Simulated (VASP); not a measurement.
# Al12O in VASP: further runs

Runs on Al12O. Level: LDA. Tasks: single point.

Program: VASP 6.6.1. These are calculated values, not measurements. Logs are shortened: lines on timing, memory, paths and dates and some standing lists are left out, and cuts for length are marked.

## 1. The cell of the first run

The cell holds a slab with vacuum, 13 atoms: a = 5.634 Å, b = 5.634 Å, c = 19.604 Å, α = 90.00°, β = 90.00°, γ = 90.00°.

## 2. Single point, LDA

The input, INCAR:

```
ALGO = Normal
DIPOL = 0.5 0.5 0.323
EDIFF = 1E-6
ENCUT = 520
GGA = CA
IDIPOL = 3
ISIF = 2
ISMEAR = 0
LASPH = T
LCHARG = T
LDIPOL = T
LELF = T
LREAL = F
LVACPOTAV = T
LVHAR = T
LWAVE = F
NBANDS = 33
NELM = 100
PREC = Accurate
SIGMA = 0.1
```

The input, KPOINTS:

```
k-points
0
Gamma
  5 5 1
```

The input, POSCAR:

```
Al12O
1.0
    5.6336864732      0.0000000000      0.0000000000
    0.0000000000      5.6336864732      0.0000000000
    0.0000000000      0.0000000000     19.6042971194
Al O
12 1
Direct
    0.2500000000      0.2500000000      0.2040368994
    0.2500000000      0.7500000000      0.2040368994
    0.7500000000      0.2500000000      0.2040368994
    0.7500000000      0.7500000000      0.2040368994
    0.0000000000      0.0000000000      0.3086956408
    0.0000000000      0.5000000000      0.3086956408
    0.5000000000      0.0000000000      0.3086956408
    0.5000000000      0.5000000000      0.3086956408
    0.2500000000      0.2500000000      0.4133939141
    0.2500000000      0.7500000000      0.4133939141
    0.7500000000      0.2500000000      0.4133939141
    0.7500000000      0.7500000000      0.4133939141
    0.2500000000      0.2500000000      0.4970125897
```

Potentials or basis: VASP PAW LDA potentials, release 64 (Al, O).

Launch:

```
$ cat potpaw_LDA.64/Al/POTCAR potpaw_LDA.64/O/POTCAR > POTCAR
$ mpirun -np 1 vasp_std > vasp.out
```

OUTCAR:

```text
EDIFF = 1E-6
   ENCUT = 520
   GGA = CA
   ISIF = 2
   ISMEAR = 0
   LASPH = T
   LREAL = F
   NELM = 100
   PREC = Accurate

 ion  position               nearest neighbor table
   1  0.250  0.250  0.204-   2 2.82   3 2.82   2 2.82   3 2.82   7 2.86   8 2.86   5 2.86   6 2.86

   2  0.250  0.750  0.204-   1 2.82   4 2.82   1 2.82   4 2.82   7 2.86   8 2.86   5 2.86   6 2.86

   3  0.750  0.250  0.204-   1 2.82   4 2.82   4 2.82   1 2.82   7 2.86   8 2.86   5 2.86   6 2.86
[... 15 lines left out ...]
  11  0.750  0.250  0.413-   9 2.82  12 2.82  12 2.82   9 2.82   5 2.86   6 2.86   7 2.86   8 2.86

  12  0.750  0.750  0.413-  10 2.82  11 2.82  11 2.82  10 2.82   5 2.86   6 2.86   7 2.86   8 2.86

  13  0.250  0.250  0.497-   9 1.64

  LATTYP: Found a simple tetragonal cell.
 ALAT       =     5.6336864732
 C/A-ratio  =     3.4798346008

  Lattice vectors:

 A1 = (   5.6336864732,   0.0000000000,   0.0000000000)
 A2 = (   0.0000000000,   5.6336864732,   0.0000000000)
 A3 = (   0.0000000000,   0.0000000000,  19.6042971194)

Analysis of symmetry for initial positions (statically):
=====================================================================
 Subroutine PRICEL returns:
 Original cell was already a primitive cell.

 Routine SETGRP: Setting up the symmetry group for a
 simple tetragonal supercell.

 Subroutine GETGRP returns: Found  8 space group operations
 (whereof  2 operations were pure point group operations)
 out of a pool of 16 trial point group operations.

The static configuration has the point symmetry C_1h.
 The point group associated with its full space group is C_4v.

Analysis of symmetry for dynamics (positions and initial velocities):
=====================================================================
 Subroutine PRICEL returns:
 Original cell was already a primitive cell.

 Routine SETGRP: Setting up the symmetry group for a
 simple tetragonal supercell.

 Subroutine GETGRP returns: Found  8 space group operations
 (whereof  2 operations were pure point group operations)
 out of a pool of 16 trial point group operations.

The dynamic configuration has the point symmetry C_1h.
 The point group associated with its full space group is C_4v.

 Subroutine INISYM returns: Found  8 space group operations
 (whereof  2 operations are pure point group operations),
 and found     1 'primitive' translations

----------------------------------------------------------------------------------------

                                     Primitive cell

  volume of cell :     622.2095

  direct lattice vectors                    reciprocal lattice vectors
     5.633686473  0.000000000  0.000000000     0.177503666  0.000000000  0.000000000
     0.000000000  5.633686473  0.000000000     0.000000000  0.177503666  0.000000000
     0.000000000  0.000000000 19.604297119     0.000000000  0.000000000  0.051009225

  length of vectors
     5.633686473  5.633686473 19.604297119     0.177503666  0.177503666  0.051009225

  position of ions in fractional coordinates (direct lattice)
     0.250000000  0.250000000  0.204036899
     0.250000000  0.750000000  0.204036899
     0.750000000  0.250000000  0.204036899
     0.750000000  0.750000000  0.204036899
     0.000000000  0.000000000  0.308695641
     0.000000000  0.500000000  0.308695641
     0.500000000  0.000000000  0.308695641
     0.500000000  0.500000000  0.308695641
     0.250000000  0.250000000  0.413393914
     0.250000000  0.750000000  0.413393914
     0.750000000  0.250000000  0.413393914
     0.750000000  0.750000000  0.413393914
     0.250000000  0.250000000  0.497012590

  ion indices of the primitive-cell ions
   primitive index   ion index
                 1           1
                 2           2
                 3           3
                 4           4
                 5           5
                 6           6
                 7           7
                 8           8
                 9           9
                10          10
                11          11
                12          12
                13          13

----------------------------------------------------------------------------------------

 KPOINTS: k-points

Automatic generation of k-mesh.
 Grid dimensions read from file:
 generate k-points for:    5    5    1

 Generating k-lattice:

  Cartesian coordinates                     Fractional coordinates (reciprocal lattice)
     0.035500733  0.000000000  0.000000000     0.200000000  0.000000000  0.000000000
     0.000000000  0.035500733  0.000000000     0.000000000  0.200000000  0.000000000
     0.000000000  0.000000000  0.051009225     0.000000000  0.000000000  1.000000000

  Length of vectors
     0.035500733  0.035500733  0.051009225

  Shift w.r.t. Gamma in fractional coordinates (k-lattice)
     0.000000000  0.000000000  0.000000000

 Subroutine IBZKPT returns following result:
 ===========================================

 Found      6 irreducible k-points:

 Following reciprocal coordinates:
            Coordinates               Weight
  0.000000  0.000000  0.000000      1.000000
  0.200000  0.000000  0.000000      4.000000
  0.400000  0.000000  0.000000      4.000000
  0.200000  0.200000  0.000000      4.000000
  0.400000  0.200000  0.000000      8.000000
  0.400000  0.400000  0.000000      4.000000
   k-points           NKPTS =      6   k-points in BZ     NKDIM =      6   number of bands    NBANDS=     33
   number of dos      NEDOS =    301   number of ions     NIONS =     13
   total plane-waves  NPLWV = 264600
   dimension x,y,z NGX =    42 NGY =   42 NGZ =  150
   dimension x,y,z NGXF=    84 NGYF=   84 NGZF=  300
   ions per type =              12   1
   NGX,Y,Z   is equivalent  to a cutoff of  12.39, 12.39, 12.72 a.u.
   NGXF,Y,Z  is equivalent  to a cutoff of  24.79, 24.79, 25.44 a.u.
 SYSTEM =  unknown system
   PREC   = accura    normal or accurate (medium, high low for compatibility)
   ISTART =      0    job   : 0-new  1-cont  2-samecut
   ICHARG =      2    charge: 1-file 2-atom 10-const
   ISPIN  =      1    spin polarized calculation?
   LNONCOLLINEAR =      F non collinear calculations
   LSORBIT =      F    spin-orbit coupling
   LASPH  =      T    aspherical Exc in radial PAW
   ENCUT  =  520.0 eV  38.22 Ry    6.18 a.u.  10.47 10.47 36.45*2*pi/ulx,y,z
   NELM   =    100;   NELMIN=  2; NELMDL= -5     # of ELM steps
   EDIFF  = 0.1E-05   stopping-criterion for ELM
   LREAL  =      F    real-space projection
   EDIFFG = 0.1E-04   stopping-criterion for IOM
   NSW    =      0    number of steps for IOM
   IBRION =     -1    ionic relax: 0-MD 1-quasi-New 2-CG
   NFREE  =      0    steps in history (QN), initial steepest desc. (CG)
   ISIF   =      2    stress and relaxation
   ISYM   =      2    0-nonsym 1-usesym 2-fastsym
   POTIM  = 0.5000    time-step for ionic-motion
   TEBEG  =    0.0;   TEEND  =   0.0 temperature during run
   PSTRESS=    0.0 pullay stress
   NELECT =      42.0000    total number of electrons
   NUPDOWN=      -1.0000    fix difference up-down
   EMIN   =  10.00;   EMAX   =-10.00  energy-range for DOS
   EFERMI =   0.00;   METHOD = LEGACY
   ISMEAR =     0;   SIGMA  =   0.10  broadening in eV -4-tet -1-fermi 0-gaus
   EFERMI_NEDOS =   21; number of points for ismear=-14 and -15
   IALGO  =     38    algorithm
   IMIX   =      4    mixing-type and parameters
     AMIX     =   0.40;   BMIX     =  1.00
     AMIX_MAG =   1.60;   BMIX_MAG =  1.00
  volume/ion in A,a.u.               =      47.86       322.99
  Fermi-wavevector in a.u.,A,eV,Ry     =   0.666570  1.259635  6.045279  0.444315
  Thomas-Fermi vector in A             =   1.740912
   LORBIT       =      0    0 simple, 1 ext, 2 COOP (PROOUT), +10 PAW based schemes
   GGA     = CA    functional components
   LHFCALC =     F    Hartree Fock is set to
   AEXX    =    0.0000 exact exchange contribution
   IVDW    =     0    specifies the selected vdW correction
   LEPSILON=     F    determine dielectric tensor
   LRPA    =     F    only Hartree local field effects (RPA)
 non-spin polarized calculation
 Gauss-broadening in eV      SIGMA  =   0.10
  energy-cutoff  :      520.00
  volume of cell :      622.21
 maximum number of plane-waves:     16799
 NGX is ok and might be reduce to    42

 dipolmoment           0.000000      0.000000     -0.040069 electrons x Angstroem

 number of electron      41.9999996 magnetization

 dipolmoment           0.000000      0.000000      0.367138 electrons x Angstroem

 Free energy of the ion-electron system (eV)
  ---------------------------------------------------
  ext. energy  EPLUGINS =         0.00000000
  ---------------------------------------------------
  free energy    TOTEN  =       -53.00834360 eV

  energy without entropy =      -52.95785416  energy(sigma->0) =      -52.98309888

 E-fermi :  -1.1926     XC(G=0):  -4.4033

 val. band max:       -1.3109880940   @ k =   0.2000   0.2000   0.0000
 cond. band min:      -1.1811064016   @ k =   0.4000   0.0000   0.0000
 fundamental gap:      0.1298816924
 Fermi energy:        -1.1926433433

 k-point     1 :       0.0000    0.0000    0.0000
  band No.  band energies     occupation
      1     -17.4478      2.00000
      2     -11.5032      2.00000
      3      -9.2514      2.00000
      4      -7.0425      2.00000
      5      -7.0034      2.00000
      6      -6.9193      2.00000
[... 205 lines left out ...]
     32       1.9704      0.00000
     33       2.0303      0.00000

------------------------ aborting loop because EDIFF is reached ----------------------------------------

  FORCE on cell =-STRESS in cart. coord.  units (eV):
  Direction    XX          YY          ZZ          XY          YZ          ZX
  --------------------------------------------------------------------------------------
  -------------------------------------------------------------------------------------
  Total       -7.1435049     -7.1435049     -0.9566279      0.0000000      0.0000000      0.0000000
  in kB      -18.3943864    -18.3943864     -2.4632984      0.0000000      0.0000000      0.0000000
  external PRESSURE =     -13.0840237 kB  Pullay stress =       0.0000000 kB

 VOLUME and BASIS-vectors are now :
 -----------------------------------------------------------------------------
  energy-cutoff  :      520.00
  volume of cell :      622.21
      direct lattice vectors                 reciprocal lattice vectors
     5.633686473  0.000000000  0.000000000     0.177503666  0.000000000  0.000000000
     0.000000000  5.633686473  0.000000000     0.000000000  0.177503666  0.000000000
     0.000000000  0.000000000 19.604297119     0.000000000  0.000000000  0.051009225

 POSITION                                       TOTAL-FORCE (eV/Angst)
 -----------------------------------------------------------------------------------
      1.40842      1.40842      4.00000        -0.000000     -0.000000      0.124719
      1.40842      4.22526      4.00000        -0.000000     -0.000000      0.101167
      4.22526      1.40842      4.00000         0.000000     -0.000000      0.101167
      4.22526      4.22526      4.00000        -0.000000     -0.000000     -0.018233
      0.00000      0.00000      6.05176         0.041520      0.041520      0.009592
      0.00000      2.81684      6.05176         0.041520     -0.041520      0.009592
      2.81684      0.00000      6.05176        -0.041520      0.041520      0.009592
      2.81684      2.81684      6.05176        -0.041520     -0.041520      0.009592
      1.40842      1.40842      8.10430         0.000000     -0.000000     -1.131030
      1.40842      4.22526      8.10430        -0.000000     -0.000000      0.233005
      4.22526      1.40842      8.10430        -0.000000      0.000000      0.233005
      4.22526      4.22526      8.10430        -0.000000     -0.000000      0.075685
      1.40842      1.40842      9.74358         0.000000     -0.000000      0.242144
 -----------------------------------------------------------------------------------
    total drift:                                0.000000     -0.000000     -0.000166

  FREE ENERGIE OF THE ION-ELECTRON SYSTEM (eV)
  ---------------------------------------------------
  free  energy   TOTEN  =       -53.0083436014 eV

  energy  without entropy=      -52.9578541623  energy(sigma->0) =      -52.98309888

 vacuum level on the upper side and lower side of the slab         5.459         3.366
```

Wall time 4 min (1 thread of Intel Xeon Platinum 8259CL at 2.50GHz (Skylake/Cascade Lake), shared host); peak memory 0.46 GiB.

Results:

- Free energy: -53.0083 eV
- Largest force: 1.131 eV/Å
- Band gap on the k mesh: zero (bands 21 and 22 overlap by 0.83 eV)

Forces in eV/Å, atoms in the order of the input:
```
Al   0.000  0.000  0.125
Al   0.000  0.000  0.101
Al   0.000  0.000  0.101
Al   0.000  0.000 -0.018
Al   0.042  0.042  0.010
Al   0.042 -0.042  0.010
Al  -0.042  0.042  0.010
Al  -0.042 -0.042  0.010
Al   0.000  0.000 -1.131
Al   0.000  0.000  0.233
Al   0.000  0.000  0.233
Al   0.000  0.000  0.076
O    0.000  0.000  0.242
```

Levels at points of the mesh, in eV from the Fermi level:
| k point | band 19 | band 20 | band 21 | band 22 | band 23 | band 24 |
| --- | --- | --- | --- | --- | --- | --- |
| (0.00, 0.00, 0.00) | -0.73 | -0.70 | -0.34 | 0.03 | 0.03 | 0.18 |

[end of part 1 of 2]

The gap in the log of VASP goes by the Fermi energy; the results here count the filled bands.